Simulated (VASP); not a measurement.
# TiSi16 (a cell with a defect) in VASP: notebook

Runs on TiSi16 (a cell with a defect). Level: PBEsol. Tasks: single point.

All numbers are computed with VASP 6.6.1; they aren't measurements. Logs are shortened: lines on timing, memory, paths and dates and some standing lists are left out, and cuts for length are marked.

## (1) The cell of the first run

The cell holds a defect, 17 atoms: a = 7.679 Å, b = 7.679 Å, c = 7.679 Å, α = 60.00°, β = 60.00°, γ = 60.00°.

## (2) Single point, PBEsol

INCAR

```
SYSTEM = TiSi16
ALGO     = Normal         ! electronic algorithm
EDIFF    = 1E-7           ! SCF threshold, eV
ENCUT    = 520            ! plane-wave cutoff, eV
GGA      = PS             ! functional
ISIF     = 2              ! what is computed and relaxed
ISMEAR   = -1             ! smearing method
LASPH    = .TRUE.         ! aspherical terms in the spheres
LCHARG   = .FALSE.        ! write CHGCAR
LREAL    = Auto         
LWAVE    = .FALSE.        ! write WAVECAR
NBANDS   = 52             ! bands
NELM     = 60             ! most SCF steps
PREC     = Accurate       ! precision mode
SIGMA    = 0.02           ! smearing width, eV
```

KPOINTS

```
k-points
0
G
  2 2 2
  0 0 0
```

POSCAR

```
TiSi16
1.0
    0.0000000000      5.4300000000      5.4300000000
    5.4300000000      0.0000000000      5.4300000000
    5.4300000000      5.4300000000      0.0000000000
Si Ti
16 1
Direct
   -0.0030658658      0.0032622161     -0.0034676245
    0.1209208914      0.1371951968      0.1205655942
   -0.0032143054      0.0033246226      0.5024275381
    0.1292623693      0.1238724953      0.6229593020
    0.0001296000      0.5002727700     -0.0006659883
    0.1209299743      0.6212991662      0.1205779491
   -0.0032105230      0.4974252462      0.5024394254
    0.1208569357      0.6214035901      0.6363039876
    0.5029048900      0.0031980919     -0.0035879352
    0.6233584667      0.1238629677      0.1288829263
    0.4997195715      0.0004380882      0.4993561676
    0.6232773262      0.1238266925      0.6228724930
    0.5029155712      0.4974494718     -0.0035828683
    0.6370051975      0.6212868394      0.1203928672
    0.5028987750      0.4973799058      0.5023007008
    0.6232816837      0.6299764922      0.6228774141
    0.2499925417      0.7502910472      0.2494152510
```

Potentials or basis: VASP PAW PBE potentials, release 64 (Si, Ti_sv).

Command:

```
$ cat potpaw_PBE.64/Si/POTCAR potpaw_PBE.64/Ti_sv/POTCAR > POTCAR
$ mpirun -np 1 vasp_std > vasp.out
```

OUTCAR:

```text
SYSTEM = TiSi16
   EDIFF = 1E-7
   ENCUT = 520
   GGA = PS
   ISIF = 2
   ISMEAR = -1
   LASPH = .TRUE.
   LREAL = Auto
   NELM = 60
   PREC = Accurate

 ion  position               nearest neighbor table
   1  0.997  0.003  0.997-   4 2.34  10 2.34   2 2.40   6 2.40  17 2.75
   2  0.121  0.137  0.121-   5 2.28   3 2.39   1 2.40   9 2.40  17 2.43
   3  0.997  0.003  0.502-  12 2.34   4 2.34   2 2.39   8 2.40  17 2.75
   4  0.129  0.124  0.623-  11 2.32   7 2.34   3 2.34   1 2.34
   5  0.000  0.500  0.999-   8 2.28   6 2.28   2 2.28  14 2.28
   6  0.121  0.621  0.121-   5 2.28   7 2.39   1 2.40  13 2.40  17 2.43
   7  0.997  0.497  0.502-  16 2.34   4 2.34   6 2.39   8 2.39  17 2.75
   8  0.121  0.621  0.636-   5 2.28   7 2.39   3 2.40  15 2.40  17 2.43
   9  0.503  0.003  0.996-  12 2.34  10 2.34  14 2.40   2 2.40  17 2.75
  10  0.623  0.124  0.129-  11 2.32   1 2.34  13 2.34   9 2.34
  11  0.500  0.000  0.499-   4 2.32  16 2.32  12 2.32  10 2.32
  12  0.623  0.124  0.623-  11 2.32   3 2.34   9 2.34  15 2.34
  13  0.503  0.497  0.996-  16 2.34  10 2.34  14 2.39   6 2.40  17 2.75
  14  0.637  0.621  0.120-   5 2.28  13 2.39  15 2.39   9 2.40  17 2.43
  15  0.503  0.497  0.502-  12 2.34  16 2.34  14 2.39   8 2.40  17 2.75
  16  0.623  0.630  0.623-  11 2.32   7 2.34  13 2.34  15 2.34
  17  0.250  0.750  0.249-   8 2.43   6 2.43   2 2.43  14 2.43  15 2.75   9 2.75  13 2.75   1 2.75
                             3 2.75   7 2.75

  LATTYP: Found a face centered cubic cell.
 ALAT       =    10.8600000000

  Lattice vectors:

 A1 = (   0.0000000000,   5.4300000000,   5.4300000000)
 A2 = (   5.4300000000,   0.0000000000,   5.4300000000)
 A3 = (   5.4300000000,   5.4300000000,   0.0000000000)

Analysis of symmetry for initial positions (statically):
=====================================================================
 Subroutine PRICEL returns:
 Original cell was already a primitive cell.

 Routine SETGRP: Setting up the symmetry group for a
 face centered cubic supercell.

 Subroutine GETGRP returns: Found  1 space group operations
 (whereof  1 operations were pure point group operations)
 out of a pool of 48 trial point group operations.

The static configuration has the point symmetry C_1 .

Analysis of symmetry for dynamics (positions and initial velocities):
=====================================================================
 Subroutine PRICEL returns:
 Original cell was already a primitive cell.

 Routine SETGRP: Setting up the symmetry group for a
 face centered cubic supercell.

 Subroutine GETGRP returns: Found  1 space group operations
 (whereof  1 operations were pure point group operations)
 out of a pool of 48 trial point group operations.

The dynamic configuration has the point symmetry C_1 .

 Subroutine INISYM returns: Found  1 space group operations
 (whereof  1 operations are pure point group operations),
 and found     1 'primitive' translations

----------------------------------------------------------------------------------------

                                     Primitive cell

  volume of cell :     320.2060

  direct lattice vectors                    reciprocal lattice vectors
     0.000000000  5.430000000  5.430000000    -0.092081031  0.092081031  0.092081031
     5.430000000  0.000000000  5.430000000     0.092081031 -0.092081031  0.092081031
     5.430000000  5.430000000  0.000000000     0.092081031  0.092081031 -0.092081031

  length of vectors
     7.679179644  7.679179644  7.679179644     0.159489025  0.159489025  0.159489025

  position of ions in fractional coordinates (direct lattice)
     0.996934134  0.003262216  0.996532376
     0.120920891  0.137195197  0.120565594
     0.996785695  0.003324623  0.502427538
     0.129262369  0.123872495  0.622959302
     0.000129600  0.500272770  0.999334012
     0.120929974  0.621299166  0.120577949
[... 9 lines left out ...]
     0.623281684  0.629976492  0.622877414
     0.249992542  0.750291047  0.249415251

  ion indices of the primitive-cell ions
   primitive index   ion index
                 1           1
                 2           2
                 3           3
                 4           4
                 5           5
                 6           6
[... 9 lines left out ...]
                16          16
                17          17

----------------------------------------------------------------------------------------

 KPOINTS: k-points

Automatic generation of k-mesh.
 Grid dimensions read from file:
 generate k-points for:    2    2    2

 Generating k-lattice:

  Cartesian coordinates                     Fractional coordinates (reciprocal lattice)
    -0.046040516  0.046040516  0.046040516     0.500000000  0.000000000  0.000000000
     0.046040516 -0.046040516  0.046040516     0.000000000  0.500000000  0.000000000
     0.046040516  0.046040516 -0.046040516     0.000000000  0.000000000  0.500000000

  Length of vectors
     0.079744512  0.079744512  0.079744512

  Shift w.r.t. Gamma in fractional coordinates (k-lattice)
     0.000000000  0.000000000  0.000000000

 Subroutine IBZKPT returns following result:
 ===========================================

 Found      8 irreducible k-points:

 Following reciprocal coordinates:
            Coordinates               Weight
  0.000000  0.000000  0.000000      1.000000
  0.500000  0.000000  0.000000      1.000000
  0.000000  0.500000  0.000000      1.000000
  0.000000  0.000000  0.500000      1.000000
  0.500000  0.500000  0.500000      1.000000
  0.500000  0.500000  0.000000      1.000000
  0.000000  0.500000  0.500000      1.000000
  0.500000  0.000000  0.500000      1.000000
   k-points           NKPTS =      8   k-points in BZ     NKDIM =      8   number of bands    NBANDS=     52
   number of dos      NEDOS =    301   number of ions     NIONS =     17
   total plane-waves  NPLWV = 216000
   dimension x,y,z NGX =    60 NGY =   60 NGZ =   60
   dimension x,y,z NGXF=   120 NGYF=  120 NGZF=  120
   ions per type =              16   1
   NGX,Y,Z   is equivalent  to a cutoff of  12.99, 12.99, 12.99 a.u.
   NGXF,Y,Z  is equivalent  to a cutoff of  25.98, 25.98, 25.98 a.u.
 SYSTEM =  TiSi16
   PREC   = accura    normal or accurate (medium, high low for compatibility)
   ISTART =      0    job   : 0-new  1-cont  2-samecut
   ICHARG =      2    charge: 1-file 2-atom 10-const
   ISPIN  =      1    spin polarized calculation?
   LNONCOLLINEAR =      F non collinear calculations
   LSORBIT =      F    spin-orbit coupling
   LASPH  =      T    aspherical Exc in radial PAW
   ENCUT  =  520.0 eV  38.22 Ry    6.18 a.u.  14.28 14.28 14.28*2*pi/ulx,y,z
   NELM   =     60;   NELMIN=  2; NELMDL= -5     # of ELM steps
   EDIFF  = 0.1E-06   stopping-criterion for ELM
   LREAL  =      T    real-space projection
   EDIFFG = 0.1E-05   stopping-criterion for IOM
   NSW    =      0    number of steps for IOM
   IBRION =     -1    ionic relax: 0-MD 1-quasi-New 2-CG
   NFREE  =      0    steps in history (QN), initial steepest desc. (CG)
   ISIF   =      2    stress and relaxation
   ISYM   =      2    0-nonsym 1-usesym 2-fastsym
   POTIM  = 0.5000    time-step for ionic-motion
   TEBEG  =    0.0;   TEEND  =   0.0 temperature during run
   PSTRESS=    0.0 pullay stress
   NELECT =      76.0000    total number of electrons
   NUPDOWN=      -1.0000    fix difference up-down
   EMIN   =  10.00;   EMAX   =-10.00  energy-range for DOS
   EFERMI =   0.00;   METHOD = LEGACY
   ISMEAR =    -1;   SIGMA  =   0.02  broadening in eV -4-tet -1-fermi 0-gaus
   EFERMI_NEDOS =   21; number of points for ismear=-14 and -15
   IALGO  =     38    algorithm
   IMIX   =      4    mixing-type and parameters
     AMIX     =   0.40;   BMIX     =  1.00
     AMIX_MAG =   1.60;   BMIX_MAG =  1.00
  volume/ion in A,a.u.               =      18.84       127.11
  Fermi-wavevector in a.u.,A,eV,Ry     =   1.013607  1.915439 13.978610  1.027399
  Thomas-Fermi vector in A             =   2.146786
   LORBIT       =      0    0 simple, 1 ext, 2 COOP (PROOUT), +10 PAW based schemes
   GGA     = PS    functional components
   LHFCALC =     F    Hartree Fock is set to
   AEXX    =    0.0000 exact exchange contribution
   IVDW    =     0    specifies the selected vdW correction
   LEPSILON=     F    determine dielectric tensor
   LRPA    =     F    only Hartree local field effects (RPA)
 non-spin polarized calculation
  energy-cutoff  :      520.00
  volume of cell :      320.21
 maximum number of plane-waves:      8646
 NGX is ok and might be reduce to    60

 number of electron      75.9999998 magnetization

 Free energy of the ion-electron system (eV)
  ---------------------------------------------------
  ext. energy  EPLUGINS =         0.00000000
  ---------------------------------------------------
  free energy    TOTEN  =       -98.32623846 eV

  energy without entropy =      -98.30362259  energy(sigma->0) =      -98.31493052

 E-fermi :   6.8209     XC(G=0):  -9.8812

 val. band max:        6.7764875468   @ k =   0.5000   0.0000   0.5000
 cond. band min:       6.8520715334   @ k =   0.5000   0.5000   0.5000
 fundamental gap:      0.0755839866
 Fermi energy:         6.8208613764

 k-point     1 :       0.0000    0.0000    0.0000
  band No.  band energies     occupation
      1     -49.7272      2.00000
      2     -26.2054      2.00000
      3     -26.2044      2.00000
      4     -26.2041      2.00000
      5      -5.7882      2.00000
      6      -3.5560      2.00000
[... 42 lines left out ...]
     49       8.0810      0.00000
     50       8.3881      0.00000

 k-point     2 :       0.5000    0.0000    0.0000
  band No.  band energies     occupation
      1     -49.7272      2.00000
      2     -26.2054      2.00000
      3     -26.2044      2.00000
      4     -26.2041      2.00000
      5      -5.0788      2.00000
      6      -4.8639      2.00000
[... 310 lines left out ...]
 k-point     8 :       0.5000    0.0000    0.5000
  band No.  band energies     occupation
      1     -49.7272      2.00000
      2     -26.2054      2.00000
      3     -26.2044      2.00000
      4     -26.2041      2.00000
      5      -4.7514      2.00000
      6      -4.6718      2.00000
[... 42 lines left out ...]
     49       9.7628      0.00000
     50      10.4203      0.00000
 [bands above 50 left out]

------------------------ aborting loop because EDIFF is reached ----------------------------------------

  FORCE on cell =-STRESS in cart. coord.  units (eV):
  Direction    XX          YY          ZZ          XY          YZ          ZX
  --------------------------------------------------------------------------------------
  -------------------------------------------------------------------------------------
  Total        4.1188976      4.1178874      4.1186541     -0.0041651      0.0038922     -0.0064752
  in kB       20.6092455     20.6041909     20.6080274     -0.0208402      0.0194747     -0.0323993
  external PRESSURE =      20.6071546 kB  Pullay stress =       0.0000000 kB

 VOLUME and BASIS-vectors are now :
 -----------------------------------------------------------------------------
  energy-cutoff  :      520.00
  volume of cell :      320.21
      direct lattice vectors                 reciprocal lattice vectors
     0.000000000  5.430000000  5.430000000    -0.092081031  0.092081031  0.092081031
     5.430000000  0.000000000  5.430000000     0.092081031 -0.092081031  0.092081031
     5.430000000  5.430000000  0.000000000     0.092081031  0.092081031 -0.092081031

 POSITION                                       TOTAL-FORCE (eV/Angst)
 -----------------------------------------------------------------------------------
      5.42888     10.82452      5.43107         0.000033     -0.002767     -0.000201
      1.39964      1.31127      1.40157         0.000190     -0.003719      0.000950
      2.74623      8.14073      5.43060         0.001499      0.000324      0.000168
      4.05530      4.08456      1.37452        -0.003511      0.005103      0.003603
      8.14286      5.42709      2.71718         0.002329      0.003585     -0.002417
      4.02839      1.31139      4.03030        -0.000996     -0.003358     -0.000472
[... 9 lines left out ...]
      6.80300      6.76664      6.80519         0.003842     -0.002404      0.002428
      5.42841      2.71178      5.43154         0.000056     -0.005267      0.000236
 -----------------------------------------------------------------------------------
    total drift:                               -0.001241     -0.008334      0.001342

  FREE ENERGIE OF THE ION-ELECTRON SYSTEM (eV)
  ---------------------------------------------------
  free  energy   TOTEN  =       -98.3262384591 eV

  energy  without entropy=      -98.3036225882  energy(sigma->0) =      -98.31493052
```

It took 5.4 min on 1 thread of Intel Xeon Platinum 8259CL at 2.50GHz (Skylake/Cascade Lake), shared host; peak memory 0.5 GiB.

What came out:

```yaml
Free_energy: -98.3262 eV
Pressure: 2.1 GPa
Largest_force: 0.007 eV/Å
Band_gap_on_the_k_mesh: zero (bands 38 and 39 overlap by 0.41 eV)
```

Forces in eV/Å, atoms in the order of the input:
```
Si   0.000 -0.003  0.000
Si   0.000 -0.004  0.001
Si   0.001  0.000  0.000
Si  -0.004  0.005  0.004
Si   0.002  0.004 -0.002
Si  -0.001 -0.003  0.000
Si   0.000  0.001 -0.002
Si   0.000  0.000  0.000
Si   0.000  0.001  0.003
Si   0.003  0.005 -0.003
Si   0.000  0.003  0.000
Si  -0.002 -0.002 -0.004
Si  -0.003  0.001  0.000
Si  -0.001  0.000  0.001
Si   0.000  0.001  0.000
Si   0.004 -0.002  0.002
Ti   0.000 -0.005  0.000
```

Levels at points of the mesh, in eV from the Fermi level:
```tsv
k point	band 33	band 34	band 35	band 36	band 37	band 38	band 39	band 40	band 41	band 42
(0.00, 0.00, 0.00)	-1.66	-0.95	-0.95	-0.95	-0.38	-0.38	-0.38	-0.13	-0.13	0.22
(0.50, 0.00, 0.00)	-1.93	-1.93	-1.30	-1.30	-0.27	0.03	0.03	0.44	0.44	0.79
(0.00, 0.50, 0.00)	-1.93	-1.93	-1.30	-1.30	-0.27	0.03	0.03	0.44	0.44	0.79
(0.00, 0.00, 0.50)	-1.93	-1.93	-1.30	-1.30	-0.27	0.03	0.03	0.44	0.44	0.79
(0.50, 0.50, 0.50)	-1.93	-1.93	-1.30	-1.30	-0.27	0.03	0.03	0.44	0.44	0.79
(0.50, 0.50, 0.00)	-2.41	-1.94	-1.94	-1.82	-0.71	-0.04	0.59	0.59	1.09	1.33
(0.00, 0.50, 0.50)	-2.41	-1.94	-1.94	-1.82	-0.71	-0.04	0.59	0.59	1.09	1.33
(0.50, 0.00, 0.50)	-2.41	-1.94	-1.94	-1.82	-0.71	-0.04	0.59	0.59	1.09	1.32
```

Caveat: the k points lie up to 0.50 Å⁻¹ apart; the PAW data sets were made with another functional, which shifts forces and pressure a little.

## (3) Single point, PBEsol

INCAR

```
PREC = Accurate ; ENCUT = 520
EDIFF = 1E-6 ; ISMEAR = -1
SIGMA = 0.02 ; LREAL = Auto
LASPH = True ; NELM = 100
ALGO = Normal ; ISIF = 2
LWAVE = False ; LCHARG = True
GGA = PS ; LELF = True
LVHAR = True ; NBANDS = 52
```

KPOINTS

```
Automatic mesh
0
Gamma
  2 2 2
```

POSCAR

```
TiSi16
1.0
    0.0000000000      5.4300000000      5.4300000000
    5.4300000000      0.0000000000      5.4300000000
    5.4300000000      5.4300000000      0.0000000000
Si Ti
16 1
Direct
    0.0007627062      0.0016438704      0.0014362559
    0.1241089030      0.1252278481      0.1249958742
    0.0007007596      0.0015842107      0.4954299792
    0.1214712466      0.1218897652      0.6278970226
    0.0006987547      0.4956663386      0.0013613681
    0.1214713969      0.6280967689      0.1217235388
   -0.0123214224      0.5039546054      0.5037909503
    0.1212436613      0.6281242188      0.6278858760
    0.4945710216      0.0016559170      0.0014364246
    0.6271588530      0.1221063838      0.1219401031
    0.5033094603     -0.0121324438      0.5039691231
    0.6271235545      0.1219360207      0.6279271283
    0.5033245399      0.5041475266     -0.0122694125
    0.6271279282      0.6281683393      0.1217290884
    0.5030953987      0.5040267617      0.5037888776
    0.6246786456      0.6246844825      0.6245609620
    0.3744539625      0.3749045561      0.3747447904
```

Potentials or basis: VASP PAW PBE potentials, release 64 (Si, Ti_sv).

Command:

```
$ cat potpaw_PBE.64/Si/POTCAR potpaw_PBE.64/Ti_sv/POTCAR > POTCAR
$ mpirun -np 1 vasp_std > vasp.out
```

Wall time 5.8 min (1 thread of Intel Xeon Platinum 8259CL at 2.50GHz (Skylake/Cascade Lake), shared host); peak memory 0.49 GiB.

Results (log left out):

```
Free energy            : -98.3269 eV
Pressure               : 2.1 GPa
Largest force          : 0.007 eV/Å
Band gap on the k mesh : zero (bands 38 and 39 overlap by 0.41 eV)
```

Forces in eV/Å, atoms in the order of the input:
```
Si   0.002  0.002  0.002
Si  -0.003  0.002  0.002
Si   0.000 -0.004  0.003
Si   0.001  0.001  0.002
Si   0.000  0.003 -0.003
Si   0.001  0.002  0.000
Si   0.000 -0.003 -0.003
Si  -0.003  0.001  0.001
Si   0.005 -0.004 -0.003
Si   0.001  0.002  0.002
Si  -0.003 -0.001 -0.004
Si   0.000  0.002  0.001
Si  -0.003 -0.005  0.000
Si   0.000  0.002  0.001
Si   0.000  0.000  0.000
Si   0.006  0.003  0.002
Ti  -0.004 -0.003 -0.002
```

Levels at points of the mesh, in eV from the Fermi level:
```tsv
k point	band 33	band 34	band 35	band 36	band 37	band 38	band 39	band 40	band 41	band 42
(0.00, 0.00, 0.00)	-1.66	-0.95	-0.95	-0.95	-0.38	-0.38	-0.37	-0.13	-0.13	0.22
(0.50, 0.00, 0.00)	-1.93	-1.93	-1.30	-1.30	-0.28	0.03	0.03	0.44	0.44	0.79
(0.00, 0.50, 0.00)	-1.93	-1.93	-1.30	-1.30	-0.27	0.03	0.04	0.44	0.44	0.79
(0.00, 0.00, 0.50)	-1.93	-1.93	-1.30	-1.30	-0.27	0.03	0.04	0.44	0.44	0.79
(0.50, 0.50, 0.50)	-1.93	-1.93	-1.30	-1.30	-0.28	0.03	0.03	0.44	0.44	0.79
(0.50, 0.50, 0.00)	-2.41	-1.94	-1.94	-1.82	-0.71	-0.04	0.59	0.59	1.09	1.33
(0.00, 0.50, 0.50)	-2.41	-1.94	-1.94	-1.82	-0.71	-0.04	0.59	0.59	1.09	1.33
(0.50, 0.00, 0.50)	-2.41	-1.94	-1.94	-1.82	-0.71	-0.04	0.59	0.59	1.09	1.33
```

Caveat: the k points lie up to 0.50 Å⁻¹ apart; the PAW data sets were made with another functional, which shifts forces and pressure a little.

(Continued in part 2 of 2.)

The gap in the log of VASP goes by the Fermi energy; the results here count the filled bands.